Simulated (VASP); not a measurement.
# AlPt in VASP: further runs

Runs on AlPt. Level: PBEsol. Tasks: relaxation of cell and atoms, single point.

All numbers are computed with VASP 6.6.1; they aren't measurements. Logs are shortened: lines on timing, memory, paths and dates and some standing lists are left out, and cuts for length are marked.

## Step 1: The cell of the first run

It takes space group P2_13 (No. 198, cubic). Conventional cell: a = 4.879 Å, b = 4.879 Å, c = 4.879 Å, α = 90.00°, β = 90.00°, γ = 90.00°. Within 3.4 Å of Pt (site symmetry 3) lie 7 Al at 2.60 to 2.63 Å and 6 Pt at 3.02 Å. Within 3.4 Å of Al (site symmetry 3) lie 7 Pt at 2.60 to 2.63 Å and 6 Al at 3.02 Å.

## Step 2: Relaxation of cell and atoms, PBEsol

Input file INCAR:

```
PREC     = Accurate       # precision mode
ENCUT    = 600            # plane-wave cutoff, eV
EDIFF    = 1E-6           # SCF threshold, eV
ISMEAR   = -1             # smearing method
SIGMA    = 0.05           # smearing width, eV
LREAL    = F              # projectors in reciprocal space
LASPH    = T              # aspherical terms in the spheres
NELM     = 80             # most SCF steps
ALGO     = Fast           # electronic algorithm
ISIF     = 3              # what is computed and relaxed
LWAVE    = F              # write WAVECAR
LCHARG   = F              # write CHGCAR
GGA      = PS             # functional
IBRION   = 2              # ionic algorithm
NSW      = 60             # ionic steps
EDIFFG   = -0.01          # ionic threshold
```

Input file KPOINTS:

```
Automatic mesh
0
Gamma
  6 6 6
```

Input file POSCAR:

```
AlPt
1.0
    4.8789320700      0.0000000000      0.0000000000
    0.0000000000      4.8789320700      0.0000000000
    0.0000000000      0.0000000000      4.8789320700
Pt Al
4 4
Direct
    0.8449369400      0.6550630600      0.3449369400
    0.6550630600      0.3449369400      0.8449369400
    0.3449369400      0.8449369400      0.6550630600
    0.1550630600      0.1550630600      0.1550630600
    0.1559679000      0.3440321000      0.6559679000
    0.3440321000      0.6559679000      0.1559679000
    0.6559679000      0.1559679000      0.3440321000
    0.8440321000      0.8440321000      0.8440321000
```

Potentials or basis: VASP PAW PBE potentials, release 64 (Pt, Al).

Command:

```bash
$ cat potpaw_PBE.64/Pt/POTCAR potpaw_PBE.64/Al/POTCAR > POTCAR
$ mpirun -np 1 vasp_std > vasp.out
```

OUTCAR:

```text
PREC = Accurate
   ENCUT = 600
   EDIFF = 1E-6
   ISMEAR = -1
   LREAL = F
   LASPH = T
   NELM = 80
   ISIF = 3
   GGA = PS
   IBRION = 2
   NSW = 60
   EDIFFG = -0.01

 ion  position               nearest neighbor table
   1  0.845  0.655  0.345-   6 2.60   7 2.60   8 2.60   7 2.61   8 2.61   6 2.61   5 2.63   2 3.02
                             2 3.02   3 3.02   4 3.02   3 3.02   4 3.02
   2  0.655  0.345  0.845-   5 2.60   7 2.60   8 2.60   5 2.61   7 2.61   8 2.61   6 2.63   1 3.02
                             1 3.02   3 3.02   3 3.02   4 3.02   4 3.02
   3  0.345  0.845  0.655-   5 2.60   6 2.60   8 2.60   6 2.61   5 2.61   8 2.61   7 2.63   1 3.02
                             4 3.02   2 3.02   2 3.02   1 3.02   4 3.02
   4  0.155  0.155  0.155-   5 2.60   6 2.60   7 2.60   7 2.61   6 2.61   5 2.61   8 2.63   2 3.02
                             3 3.02   1 3.02   3 3.02   1 3.02   2 3.02
   5  0.156  0.344  0.656-   2 2.60   3 2.60   4 2.60   3 2.61   4 2.61   2 2.61   1 2.63   8 3.02
                             6 3.02   6 3.02   8 3.02   7 3.02   7 3.02
   6  0.344  0.656  0.156-   1 2.60   3 2.60   4 2.60   1 2.61   3 2.61   4 2.61   2 2.63   8 3.02
                             5 3.02   5 3.02   7 3.02   7 3.02   8 3.02
   7  0.656  0.156  0.344-   1 2.60   2 2.60   4 2.60   2 2.61   1 2.61   4 2.61   3 2.63   8 3.02
                             8 3.02   5 3.02   6 3.02   6 3.02   5 3.02
   8  0.844  0.844  0.844-   1 2.60   2 2.60   3 2.60   3 2.61   2 2.61   1 2.61   4 2.63   5 3.02
                             6 3.02   7 3.02   7 3.02   5 3.02   6 3.02

  LATTYP: Found a simple cubic cell.
 ALAT       =     4.8789320700

  Lattice vectors:

 A1 = (   4.8789320700,   0.0000000000,   0.0000000000)
 A2 = (   0.0000000000,   4.8789320700,   0.0000000000)
 A3 = (   0.0000000000,   0.0000000000,   4.8789320700)

Analysis of symmetry for initial positions (statically):
=====================================================================
 Subroutine PRICEL returns:
 Original cell was already a primitive cell.

 Routine SETGRP: Setting up the symmetry group for a
 simple cubic supercell.

 Subroutine GETGRP returns: Found 12 space group operations
 (whereof  3 operations were pure point group operations)
 out of a pool of 48 trial point group operations.

The static configuration has the point symmetry C_3 .
 The point group associated with its full space group is T   .

Analysis of symmetry for dynamics (positions and initial velocities):
=====================================================================
 Subroutine PRICEL returns:
 Original cell was already a primitive cell.

 Routine SETGRP: Setting up the symmetry group for a
 simple cubic supercell.

 Subroutine GETGRP returns: Found 12 space group operations
 (whereof  3 operations were pure point group operations)
 out of a pool of 48 trial point group operations.

The dynamic configuration has the point symmetry C_3 .
 The point group associated with its full space group is T   .

 Subroutine INISYM returns: Found 12 space group operations
 (whereof  3 operations are pure point group operations),
 and found     1 'primitive' translations

----------------------------------------------------------------------------------------

                                     Primitive cell

  volume of cell :     116.1380

  direct lattice vectors                    reciprocal lattice vectors
     4.878932070  0.000000000  0.000000000     0.204962886  0.000000000  0.000000000
     0.000000000  4.878932070  0.000000000     0.000000000  0.204962886  0.000000000
     0.000000000  0.000000000  4.878932070     0.000000000  0.000000000  0.204962886

  length of vectors
     4.878932070  4.878932070  4.878932070     0.204962886  0.204962886  0.204962886

  position of ions in fractional coordinates (direct lattice)
     0.844936940  0.655063060  0.344936940
     0.655063060  0.344936940  0.844936940
     0.344936940  0.844936940  0.655063060
     0.155063060  0.155063060  0.155063060
     0.155967900  0.344032100  0.655967900
     0.344032100  0.655967900  0.155967900
     0.655967900  0.155967900  0.344032100
     0.844032100  0.844032100  0.844032100

  ion indices of the primitive-cell ions
   primitive index   ion index
                 1           1
                 2           2
                 3           3
                 4           4
                 5           5
                 6           6
                 7           7
                 8           8

----------------------------------------------------------------------------------------

 KPOINTS: Automatic mesh

Automatic generation of k-mesh.
 Grid dimensions read from file:
 generate k-points for:    6    6    6

 Generating k-lattice:

  Cartesian coordinates                     Fractional coordinates (reciprocal lattice)
     0.034160481  0.000000000  0.000000000     0.166666667  0.000000000  0.000000000
     0.000000000  0.034160481  0.000000000     0.000000000  0.166666667  0.000000000
     0.000000000  0.000000000  0.034160481     0.000000000  0.000000000  0.166666667

  Length of vectors
     0.034160481  0.034160481  0.034160481

  Shift w.r.t. Gamma in fractional coordinates (k-lattice)
     0.000000000  0.000000000  0.000000000

 Subroutine IBZKPT returns following result:
 ===========================================

 Found     24 irreducible k-points:

 Following reciprocal coordinates:
            Coordinates               Weight
  0.000000  0.000000  0.000000      1.000000
  0.166667  0.000000  0.000000      6.000000
  0.333333  0.000000  0.000000      6.000000
  0.500000  0.000000  0.000000      3.000000
  0.166667  0.166667  0.000000     12.000000
  0.333333  0.166667  0.000000     12.000000
[... 16 lines left out ...]
  0.500000  0.500000  0.333333      6.000000
  0.500000  0.500000  0.500000      1.000000
   k-points           NKPTS =     24   k-points in BZ     NKDIM =     24   number of bands    NBANDS=     31
   number of dos      NEDOS =    301   number of ions     NIONS =      8
   total plane-waves  NPLWV =  64000
   dimension x,y,z NGX =    40 NGY =   40 NGZ =   40
   dimension x,y,z NGXF=    80 NGYF=   80 NGZF=   80
   ions per type =               4   4
   NGX,Y,Z   is equivalent  to a cutoff of  13.63, 13.63, 13.63 a.u.
   NGXF,Y,Z  is equivalent  to a cutoff of  27.26, 27.26, 27.26 a.u.
 SYSTEM =  unknown system
   PREC   = accura    normal or accurate (medium, high low for compatibility)
   ISTART =      0    job   : 0-new  1-cont  2-samecut
   ICHARG =      2    charge: 1-file 2-atom 10-const
   ISPIN  =      1    spin polarized calculation?
   LNONCOLLINEAR =      F non collinear calculations
   LSORBIT =      F    spin-orbit coupling
   LASPH  =      T    aspherical Exc in radial PAW
   ENCUT  =  600.0 eV  44.10 Ry    6.64 a.u.   9.74  9.74  9.74*2*pi/ulx,y,z
   NELM   =     80;   NELMIN=  2; NELMDL= -5     # of ELM steps
   EDIFF  = 0.1E-05   stopping-criterion for ELM
   LREAL  =      F    real-space projection
   EDIFFG = -.1E-01   stopping-criterion for IOM
   NSW    =     60    number of steps for IOM
   IBRION =      2    ionic relax: 0-MD 1-quasi-New 2-CG
   NFREE  =      1    steps in history (QN), initial steepest desc. (CG)
   ISIF   =      3    stress and relaxation
   ISYM   =      2    0-nonsym 1-usesym 2-fastsym
   POTIM  = 0.5000    time-step for ionic-motion
   TEBEG  =    0.0;   TEEND  =   0.0 temperature during run
   PSTRESS=    0.0 pullay stress
   NELECT =      52.0000    total number of electrons
   NUPDOWN=      -1.0000    fix difference up-down
   EMIN   =  10.00;   EMAX   =-10.00  energy-range for DOS
   EFERMI =   0.00;   METHOD = LEGACY
   ISMEAR =    -1;   SIGMA  =   0.05  broadening in eV -4-tet -1-fermi 0-gaus
   EFERMI_NEDOS =   21; number of points for ismear=-14 and -15
   IALGO  =     68    algorithm
   IMIX   =      4    mixing-type and parameters
     AMIX     =   0.40;   BMIX     =  1.00
     AMIX_MAG =   1.60;   BMIX_MAG =  1.00
  volume/ion in A,a.u.               =      14.52        97.97
  Fermi-wavevector in a.u.,A,eV,Ry     =   1.252423  2.366737 21.341614  1.568564
  Thomas-Fermi vector in A             =   2.386324
   LORBIT       =      0    0 simple, 1 ext, 2 COOP (PROOUT), +10 PAW based schemes
   GGA     = PS    functional components
   LHFCALC =     F    Hartree Fock is set to
   AEXX    =    0.0000 exact exchange contribution
   IVDW    =     0    specifies the selected vdW correction
   LEPSILON=     F    determine dielectric tensor
   LRPA    =     F    only Hartree local field effects (RPA)
 conjugate gradient relaxation of ions
 non-spin polarized calculation
 RMM-DIIS sequential band-by-band and
  energy-cutoff  :      600.00
  volume of cell :      116.14
 maximum number of plane-waves:      3912
   NGX = 19   NGY = 19   NGZ = 19

--------------------------------------- Ionic step        1  -------------------------------------------

 number of electron      52.0000008 magnetization

 Free energy of the ion-electron system (eV)
  ---------------------------------------------------
  ext. energy  EPLUGINS =         0.00000000
  ---------------------------------------------------
  free energy    TOTEN  =       -52.65705515 eV

  energy without entropy =      -52.64545932  energy(sigma->0) =      -52.65125724

------------------------ aborting loop because EDIFF is reached ----------------------------------------

  FORCE on cell =-STRESS in cart. coord.  units (eV):
  Direction    XX          YY          ZZ          XY          YZ          ZX
  --------------------------------------------------------------------------------------
  -------------------------------------------------------------------------------------
  Total       -0.8761081     -0.8761081     -0.8761081     -0.0000000      0.0000000      0.0000000
  in kB      -12.0863168    -12.0863168    -12.0863168     -0.0000000      0.0000000      0.0000000
  external PRESSURE =     -12.0863168 kB  Pullay stress =       0.0000000 kB
[... 195 lines left out ...]
  energy  without entropy=      -52.6492318583  energy(sigma->0) =      -52.65499339

--------------------------------------- Ionic step        6  -------------------------------------------

 number of electron      52.0000006 magnetization

 Free energy of the ion-electron system (eV)
  ---------------------------------------------------
  ext. energy  EPLUGINS =         0.00000000
  ---------------------------------------------------
  free energy    TOTEN  =       -52.66088996 eV

  energy without entropy =      -52.64937349  energy(sigma->0) =      -52.65513173

 E-fermi :  10.5189     XC(G=0): -12.3027

 val. band max:       10.4656902673   @ k =  -0.3333   0.5000   0.0000
 cond. band min:      10.7154677858   @ k =   0.3333   0.3333   0.3333
 fundamental gap:      0.2497775184
 Fermi energy:        10.5189302161

 k-point     1 :       0.0000    0.0000    0.0000
  band No.  band energies     occupation
      1      -0.7936      2.00000
      2       3.5414      2.00000
      3       3.5414      2.00000
      4       3.5414      2.00000
      5       4.9921      2.00000
      6       4.9921      2.00000
[... 840 lines left out ...]
  FREE ENERGIE OF THE ION-ELECTRON SYSTEM (eV)
  ---------------------------------------------------
  free  energy   TOTEN  =       -52.6608899580 eV

  energy  without entropy=      -52.6493734936  energy(sigma->0) =      -52.65513173

 reached required accuracy - stopping structural energy minimisation
```

Wall time 2.6 min (1 thread of Intel Xeon 6975P-C (Granite Rapids), shared host); peak memory 0.3 GiB.

What came out:

```yaml
Free_energy: -52.6609 eV
Relaxed_volume: 14.42 Å³/atom
Relaxed_cell: a = 4.868 Å, b = 4.868 Å, c = 4.868 Å, α = 90.00°, β = 90.00°, γ = 90.00°
Space_group_after_relaxing_to_0.1_Å: P2_13 (No. 198)
Energy_gained_by_relaxing: 0.5 meV/atom
Ionic_steps: 6
Pressure_after_relaxing: 0.0 GPa
Band_gap_on_the_k_mesh: zero (bands 26 and 27 overlap by 1.15 eV)
```

Step by step:
```csv
step,energy change (eV),largest force (eV/Å),pressure (GPa),volume (Å³)
1,0.0000,0.0515,-1.21,116.14
2,0.0031,0.0353,1.96,114.31
3,-0.0032,0.0449,0.04,115.36
4,-0.0035,0.0277,0.04,115.37
5,-0.0037,0.0182,0.03,115.37
6,-0.0038,0.0016,0.01,115.38
```

Final structure:
```yaml
crystal:
  lattice:
    - [4.86833, 0.00000, 0.00000]
    - [0.00000, 4.86833, 0.00000]
    - [0.00000, 0.00000, 4.86833]
  atoms:
    - { symbol: Pt, position: [0.84582, 0.65418, 0.34582] }
    - { symbol: Pt, position: [0.65418, 0.34582, 0.84582] }
    - { symbol: Pt, position: [0.34582, 0.84582, 0.65418] }
    - { symbol: Pt, position: [0.15418, 0.15418, 0.15418] }
    - { symbol: Al, position: [0.15583, 0.34417, 0.65583] }
    - { symbol: Al, position: [0.34417, 0.65583, 0.15583] }
    - { symbol: Al, position: [0.65583, 0.15583, 0.34417] }
    - { symbol: Al, position: [0.84417, 0.84417, 0.84417] }
```

Levels at points of the mesh, in eV from the Fermi level:
```tsv
k point	band 23	band 24	band 25	band 26	band 27	band 28	band 29	band 30
(0.00, 0.00, 0.00)	-1.78	-1.78	-0.24	-0.24	-0.24	4.19	4.19	4.19
(0.50, 0.00, 0.00)	-1.54	-1.54	-0.73	-0.73	1.20	1.20	2.70	2.70
(0.50, 0.50, 0.00)	-2.24	-2.24	0.32	0.32	1.28	1.28	2.77	2.77
(0.50, 0.50, 0.50)	-2.54	-2.54	-0.84	-0.84	-0.84	-0.84	6.49	6.49
```

Caveat: the PAW data sets were made with another functional, which shifts forces and pressure a little; spin-orbit coupling is left out, which moves the levels of the heavy elements.

## Step 3: Single point, PBEsol (atoms moved at random)

Input file INCAR:

```
SYSTEM = AlPt
PREC     = Accurate       ! precision mode
ENCUT    = 520            ! plane-wave cutoff, eV
EDIFF    = 1E-6           ! SCF threshold, eV
ISMEAR   = -1             ! smearing method
SIGMA    = 0.05           ! smearing width, eV
LREAL    = .FALSE.        ! projectors in reciprocal space
LASPH    = .TRUE.         ! aspherical terms in the spheres
NELM     = 60             ! most SCF steps
ALGO     = Fast           ! electronic algorithm
ISIF     = 2              ! what is computed and relaxed
LWAVE    = .FALSE.        ! write WAVECAR
LCHARG   = .FALSE.        ! write CHGCAR
GGA      = PS             ! functional
NBANDS   = 36             ! bands
```

Input file KPOINTS:

```
Automatic mesh
0
G
  6 6 6
  0 0 0
```

Input file POSCAR:

```
AlPt
1.0
    4.8789320700      0.0000000000      0.0000000000
    0.0000000000      4.8789320700      0.0000000000
    0.0000000000      0.0000000000      4.8789320700
Pt Al
4 4
Direct
    0.8384870000      0.6608130000      0.3455810000
    0.6477230000      0.3436260000      0.8376950000
    0.3490060000      0.8486710000      0.6488950000
    0.1561840000      0.1442420000      0.1532140000
    0.1528630000      0.3505070000      0.6538450000
    0.3398480000      0.6564370000      0.1637150000
    0.6518380000      0.1571290000      0.3416860000
    0.8496970000      0.8452520000      0.8408860000
```

Potentials or basis: VASP PAW PBE potentials, release 64 (Pt, Al).

Command:

```bash
$ cat potpaw_PBE.64/Pt/POTCAR potpaw_PBE.64/Al/POTCAR > POTCAR
$ mpirun -np 1 vasp_std > vasp.out
```

Wall time 2.6 min (1 thread of Intel Xeon 6975P-C (Granite Rapids), shared host); peak memory 0.46 GiB.

The run converged. Its results:

```yaml
Free_energy: -52.5949 eV
Pressure: -1.0 GPa
Largest_force: 0.676 eV/Å
Band_gap_on_the_k_mesh: zero (bands 26 and 27 overlap by 1.19 eV)
```

Forces in eV/Å, atoms in the order of the input:
```
Pt   0.207 -0.373 -0.145
Pt   0.217  0.233  0.382
Pt  -0.170 -0.083  0.409
Pt  -0.258  0.620 -0.080
Al  -0.067 -0.213  0.028
Al   0.138 -0.301 -0.459
Al   0.212  0.157 -0.184
Al  -0.279 -0.040  0.049
```

Stress tensor (GPa, compression positive):
```
-0.85 -0.24  0.46
-0.24 -1.13  0.36
 0.46  0.36 -1.05
```

Levels at points of the mesh, in eV from the Fermi level:
```
           k point  band 23  band 24  band 25  band 26  band 27  band 28  band 29  band 30
(0.00, 0.00, 0.00)    -1.78    -1.71    -0.34    -0.23    -0.20     4.08     4.13     4.18
(0.50, 0.00, 0.00)    -1.61    -1.49    -0.83    -0.64     1.10     1.28     2.59     2.71
(0.00, 0.50, 0.00)    -1.61    -1.44    -0.75    -0.69     1.13     1.21     2.60     2.68
(0.00, 0.00, 0.50)    -1.58    -1.51    -0.82    -0.68     1.08     1.27     2.64     2.69
(0.50, 0.50, 0.00)    -2.26    -2.19     0.28     0.37     1.21     1.30     2.66     2.79
(0.00, 0.50, 0.50)    -2.28    -2.19     0.21     0.34     1.19     1.29     2.70     2.76
(0.50, 0.00, 0.50)    -2.26    -2.16     0.26     0.36     1.22     1.33     2.65     2.82
(0.50, 0.50, 0.50)    -2.50    -2.49    -0.96    -0.85    -0.82    -0.73     6.35     6.42
```

Caveat: the cell differs from its parent crystal (atoms moved at random); the PAW data sets were made with another functional, which shifts forces and pressure a little; spin-orbit coupling is left out, which moves the levels of the heavy elements.

The gap in the log of VASP goes by the Fermi energy; the results here count the filled bands.